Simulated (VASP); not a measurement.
Here is a VASP 6.6.1 calculation.

File INCAR:

```
ALGO     = Normal         # electronic algorithm
EDIFF    = 1E-6           # SCF threshold, eV
ENCUT    = 600            # plane-wave cutoff, eV
GGA      = CA             # functional
GGA_COMPAT= F            
ISIF     = 2              # what is computed and relaxed
ISMEAR   = 1              # smearing method
LASPH    = T              # aspherical terms in the spheres
LCHARG   = F              # write CHGCAR
LREAL    = F              # projectors in reciprocal space
LWAVE    = F              # write WAVECAR
NBANDS   = 14             # bands
NELM     = 120            # most SCF steps
PREC     = Accurate       # precision mode
SIGMA    = 0.15           # smearing width, eV
```

The input KPOINTS:

```
k-points
0
Gamma
  8 8 8
```

Contents of POSCAR:

```
MgTl
1.0
    3.6757423171      0.0000000000      0.0000000000
    0.0000000000      3.6757423171      0.0000000000
    0.0000000000      0.0000000000      3.6757423171
Mg Tl
1 1
Direct
    0.0000000000      0.0000000000      0.0000000000
    0.5000000000      0.5000000000      0.5000000000
```

Potentials or basis: VASP PAW LDA potentials, release 64 (Mg, Tl_d).

Run with:

```console
$ cat potpaw_LDA.64/Mg/POTCAR potpaw_LDA.64/Tl_d/POTCAR > POTCAR
$ mpirun -np 1 vasp_std > vasp.out
```

Problem. Estimate the pressure.

Solution. -3.7 GPa.

Problem. Predict the band gap on the k mesh.

Solution. Zero (an odd number of electrons rules out a gap without spin polarisation).

Caveat: the cell stands under tension; spin-orbit coupling is left out, which moves the levels of the heavy elements.

Cost: the LDA single point behind this (2 atoms in its input) took 19 s of wall time on one MPI rank of Intel Xeon (Emerald Rapids). The host was shared, so the time is rough.
